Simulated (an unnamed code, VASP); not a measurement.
# Two plane-wave programs on Ti

```
Ti
1.0
     4.34285    0.00000    0.00000
     0.00000    4.34285    0.00000
     0.00000    0.00000    4.38589
Ti
4
Direct
  0.73810 0.26190 0.00000
  0.26190 0.73810 0.00000
  0.26190 0.26190 0.50000
  0.73810 0.73810 0.50000
```

Alike in both runs: task single point; functional PBE; k mesh 8 × 8 × 8; occupations gaussian, width 0.1 eV; collinear spin.

|  | VASP | unnamed code |
| --- | --- | --- |
| version | VASP 6.6.1 | unnamed code |
| potentials or method | VASP PAW PBE potentials, release 64 (Ti_sv), cutoff 400 eV | scalar-relativistic, plane waves, PAW |
| valence electrons in the cell | 48 | 48 |

|  | VASP | unnamed code | unnamed code less VASP |
| --- | --- | --- | --- |
| gap on the k mesh at the Fermi level (eV) | none | none | - |
| rms of the force components (eV/Å) | 0.067 | 0.070 | +0.0035 |
| net moment per atom (μB) | 0.00 | 0.00 | -0.001 |

Atom by atom the forces differ by 0.003 eV/Å (rms over components). A gap of «none» marks a metal or a gap that the smearing closes. With one functional, cell and mesh, what is left measures potentials, basis and numerics. The unnamed code's warnings: seeded moment not kept.

Cost of the runs:

|  | VASP | unnamed code |
| --- | --- | --- |
| wall time | not given | 35 s |
| run on | 1 core | 2 threads |
| processor | AMD EPYC 7R13 | Intel Xeon at 2.7 GHz |
| launch command | `mpirun -np 1 vasp_std > vasp.out` | `dft run input.yaml --threads 2 --pin off --max-ram 4096MiB --backend cpu --events-out ev --progress --plain --runs-dir out` |

Each time is that of a single run on a host shared with other jobs, which can slow it. A run may also have computed things that aren't shown. The unnamed code was a development build. These times show the scale of the cost.
